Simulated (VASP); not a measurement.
# InGaBN3 (P1) in VASP: further runs, part 2 of 2

VASP 6.6.1.

## Step 4: Single point, PBE

This run uses another cell than the first one, of 11.58 Å³/atom, 1.026 times its volume.

INCAR

```
PREC = Accurate
ENCUT = 520
EDIFF = 1E-7
ISMEAR = 0
SIGMA = 0.1
LREAL = Auto
LASPH = T
NELM = 60
ALGO = Normal
ISIF = 2
LWAVE = F
LCHARG = F
GGA = PE
ISYM = 0
NBANDS = 106
```

KPOINTS

```
Automatic mesh
0
Gamma
  3 3 3
```

POSCAR

```
InGaBN3
1.0
   -4.5976191971     -4.4718256090     -0.1843799860
    0.0334725272      4.6227330678      4.8089440140
   -4.4874179697      4.1772443956     -4.3969278690
B N Ga In
4 12 4 4
Direct
    0.9937927074      0.9202896996      0.0257446864
    0.5401004502      0.6314656634      0.0291168267
    0.0514571915      0.4363105643      0.0083155636
    0.6828874893      0.8462748351      0.3193074131
    0.2501884542      0.0523218316      0.9503574009
    0.8535032923      0.2574375065      0.9090506813
    0.6476520203      0.3410788740      0.6105178380
    0.1611914712      0.3047359388      0.5811969281
    0.5396515879      0.5897278873      0.2271766691
    0.0070433000      0.4884000672      0.1957846300
    0.3162083468      0.5711121924      0.9451235796
    0.7776927598      0.7560316222      0.9308821338
    0.6862016485      0.8525643173      0.5347319949
    0.1443640255      0.8253506458      0.6008864928
    0.5531912322      0.9873108925      0.2543069585
    0.9518630739      0.9557274802      0.2216683904
    0.5398356012      0.0599860742      0.0126247193
    0.8286993791      0.1755089239      0.6579151191
    0.3024019261      0.1465483838      0.6980660454
    0.8102754923      0.6801999728      0.6811424088
    0.6660616309      0.3568918307      0.3268973630
    0.1731809959      0.3137653475      0.3004776512
    0.3333856647      0.6578884377      0.6732906519
    0.1751690084      0.8221564434      0.3201955808
```

Potentials or basis: VASP PAW PBE potentials, release 64 (B, N, Ga_d, In_d).

Run with:

```console
$ cat potpaw_PBE.64/B/POTCAR potpaw_PBE.64/N/POTCAR potpaw_PBE.64/Ga_d/POTCAR potpaw_PBE.64/In_d/POTCAR > POTCAR
$ mpirun -np 1 vasp_std > vasp.out
```

OUTCAR:

```text
PREC = Accurate
   ENCUT = 520
   EDIFF = 1E-7
   ISMEAR = 0
   LREAL = Auto
   LASPH = T
   NELM = 60
   ISIF = 2
   GGA = PE
   ISYM = 0

 ion  position               nearest neighbor table
   1  0.994  0.920  0.026-  12 1.46   5 1.51  16 1.52  24 2.81  22 3.05
   2  0.540  0.631  0.029-  11 1.46  12 1.48   9 1.53  22 2.99
   3  0.051  0.436  0.008-   6 1.45  10 1.49  11 1.52  22 2.67  23 2.98
   4  0.683  0.846  0.319-   9 1.62  13 1.63  16 1.63  15 1.64
   5  0.250  0.052  0.950-   1 1.51  17 1.92  19 1.98
   6  0.854  0.257  0.909-   3 1.45  17 1.90  18 1.94
   7  0.648  0.341  0.611-  19 2.00  20 2.02  18 2.02  21 2.14
   8  0.161  0.305  0.581-  18 1.91  19 1.96  22 2.12  23 2.14
   9  0.540  0.590  0.227-   2 1.53   4 1.62  22 2.18  21 2.25
  10  0.007  0.488  0.196-   3 1.49  21 2.10  24 2.12  22 2.13
  11  0.316  0.571  0.945-   2 1.46   3 1.52  23 2.13
  12  0.778  0.756  0.931-   1 1.46   2 1.48  20 1.96
  13  0.686  0.853  0.535-   4 1.63  18 2.07  20 2.07  23 2.18
  14  0.144  0.825  0.601-  20 1.92  19 1.98  24 2.12  23 2.12
  15  0.553  0.987  0.254-   4 1.64  17 1.92  24 2.13  21 2.24
  16  0.952  0.956  0.222-   1 1.52   4 1.63  22 2.15  24 2.21
  17  0.540  0.060  0.013-   6 1.90   5 1.92  15 1.92  21 2.90  24 3.05  23 3.43
  18  0.829  0.176  0.658-   8 1.91   6 1.94   7 2.02  13 2.07  23 3.21  22 3.23  21 3.26  23 3.30

  19  0.302  0.147  0.698-   8 1.96  14 1.98   5 1.98   7 2.00  23 3.33  23 3.36  24 3.39  21 3.39

  20  0.810  0.680  0.681-  14 1.92  12 1.96   7 2.02  13 2.07  23 2.99  21 3.23  24 3.32  23 3.43

  21  0.666  0.357  0.327-  10 2.10   7 2.14  15 2.24   9 2.25  17 2.90  22 3.04  24 3.16  20 3.23
                            18 3.26  24 3.35  19 3.39  22 3.40
  22  0.173  0.314  0.300-   8 2.12  10 2.13  16 2.15   9 2.18   3 2.67   2 2.99  21 3.04   1 3.05
                            18 3.23  24 3.30  24 3.38  21 3.40  23 3.42
  23  0.333  0.658  0.673-  14 2.12  11 2.13   8 2.14  13 2.18   3 2.98  20 2.99  18 3.21  18 3.30
                            24 3.32  19 3.33  19 3.36  22 3.42  17 3.43  20 3.43
  24  0.175  0.822  0.320-  14 2.12  10 2.12  15 2.13  16 2.21   1 2.81  17 3.05  21 3.16  22 3.30
                            23 3.32  20 3.32  21 3.35  22 3.38  19 3.39

IMPORTANT INFORMATION: All symmetrisations will be switched off!
NOSYMM: (Re-)initialisation of all symmetry stuff for point group C_1.

[... 159 lines left out ...]
 Gauss-broadening in eV      SIGMA  =   0.10
  energy-cutoff  :      520.00
  volume of cell :      277.80
 maximum number of plane-waves:      7506
   NGX = 23   NGY = 25   NGZ = 29

 number of electron     175.9999989 magnetization

 Free energy of the ion-electron system (eV)
  ---------------------------------------------------
  ext. energy  EPLUGINS =         0.00000000
  ---------------------------------------------------
  free energy    TOTEN  =      -154.72862482 eV

  energy without entropy =     -154.72862482  energy(sigma->0) =     -154.72862482

 E-fermi :   6.2685     XC(G=0): -11.1608

 val. band max:        5.8804877117   @ k =   0.0000   0.0000   0.0000
 cond. band min:       6.6502281221   @ k =   0.0000   0.0000   0.0000
 fundamental gap:      0.7697404105
 Fermi energy:         6.2684628844

 k-point     1 :       0.0000    0.0000    0.0000
  band No.  band energies     occupation
      1     -11.0417      2.00000
      2     -10.2959      2.00000
      3      -9.7738      2.00000
      4      -9.6709      2.00000
      5      -9.5928      2.00000
      6      -9.4798      2.00000
[... 1431 lines left out ...]
     99      11.4852      0.00000
    100      11.6797      0.00000
 [bands above 100 left out]

------------------------ aborting loop because EDIFF is reached ----------------------------------------

  FORCE on cell =-STRESS in cart. coord.  units (eV):
  Direction    XX          YY          ZZ          XY          YZ          ZX
  --------------------------------------------------------------------------------------
  -------------------------------------------------------------------------------------
  Total        0.1327349      0.1397692      0.2355810      0.0140571     -0.0062294     -0.0859691
  in kB        0.7655320      0.8061011      1.3586839      0.0810723     -0.0359274     -0.4958162
  external PRESSURE =       0.9767723 kB  Pullay stress =       0.0000000 kB

 VOLUME and BASIS-vectors are now :
 -----------------------------------------------------------------------------
  energy-cutoff  :      520.00
  volume of cell :      277.80
      direct lattice vectors                 reciprocal lattice vectors
    -4.597619197 -4.471825609 -0.184379986    -0.145478558 -0.077151035  0.075176208
     0.033472527  4.622733068  4.808944014    -0.073551071  0.069791227  0.141369025
    -4.487417970  4.177244396 -4.396927869    -0.074342736  0.079566283 -0.075967874

 POSITION                                       TOTAL-FORCE (eV/Angst)
 -----------------------------------------------------------------------------------
     -4.65380     -0.08227      4.12919        -0.033802     -0.015917     -0.006658
     -2.59270      0.62549      2.80907         0.026107     -0.012498      0.012954
     -0.25929      1.82158      2.05214         0.035229      0.040877     -0.022371
     -4.54420      2.19217      2.53981         0.002882      0.009577      0.020773
     -5.41317      3.09295     -3.97317         0.009247      0.030501      0.010074
     -7.99476      1.17067     -2.91640        -0.021738     -0.013181      0.003101
[... 16 lines left out ...]
     -4.53210      4.36290      0.14187         0.038395      0.015919      0.017878
     -2.21469      4.35482      2.51353         0.000320      0.001619     -0.002401
 -----------------------------------------------------------------------------------
    total drift:                               -0.010241     -0.017309      0.024097

  FREE ENERGIE OF THE ION-ELECTRON SYSTEM (eV)
  ---------------------------------------------------
  free  energy   TOTEN  =      -154.7286248228 eV

  energy  without entropy=     -154.7286248207  energy(sigma->0) =     -154.72862482
```

Run time: 13 min. Hardware: 1 thread of Intel Xeon Platinum 8375C at 2.90GHz (Ice Lake), shared host; peak memory 0.52 GiB.

Results:

```
Free energy            : -154.7286 eV
Pressure               : 0.1 GPa
Largest force          : 0.059 eV/Å
Band gap on the k mesh : 0.77 eV, direct
```

Forces on the atoms (eV/Å):
```
B   -0.034 -0.016 -0.007
B    0.026 -0.012  0.013
B    0.035  0.041 -0.022
B    0.003  0.010  0.021
N    0.009  0.031  0.010
N   -0.022 -0.013  0.003
N    0.009  0.022  0.006
N   -0.012 -0.003 -0.013
N   -0.017 -0.003 -0.002
N    0.008 -0.027  0.039
N   -0.046 -0.007 -0.036
N    0.026  0.006 -0.020
N    0.012 -0.029  0.000
N    0.011  0.014 -0.008
N   -0.005 -0.010 -0.005
N    0.037  0.005 -0.006
Ga   0.003  0.004  0.006
Ga  -0.044  0.013  0.008
Ga   0.006 -0.002 -0.018
Ga  -0.039 -0.019  0.011
In  -0.018 -0.019  0.004
In   0.011 -0.002  0.001
In   0.038  0.016  0.018
In   0.000  0.002 -0.002
```

Caveat: spin-orbit coupling is left out, which moves the levels of the heavy elements.

## Step 5: Summary

| cell | k mesh | gap on the mesh (eV) | pressure (GPa) | largest force (eV/Å) |
| --- | --- | --- | --- | --- |
| a = 6.450, b = 6.404, c = 7.670 Å, angles 87.4, 90.0, 121.2°, 24 atoms | 3 × 3 × 2, shifted | 1.46 | 0.2 | 0.05 |
| a = 6.416, b = 6.671, c = 7.544 Å, angles 92.3, 86.7, 120.5°, 24 atoms | 3 × 3 × 2, shifted | 1.28 | 0.1 | 0.06 |
| a = 6.416, b = 6.671, c = 7.544 Å, angles 92.3, 86.7, 120.5°, 24 atoms | 3 × 3 × 3 | 0.77 | 0.1 | 0.06 |

Alike in all rows: task single point; level PBE; potentials or basis VASP PAW PBE potentials, release 64 (B, N, Ga_d, In_d); no spin polarisation; cutoff (eV) 520; smearing gaussian 0.1 eV.

Caveats: spin-orbit coupling is left out, which moves the levels of the heavy elements.

Total energies depend on the potentials used, so only differences within one code and one set of settings carry meaning.
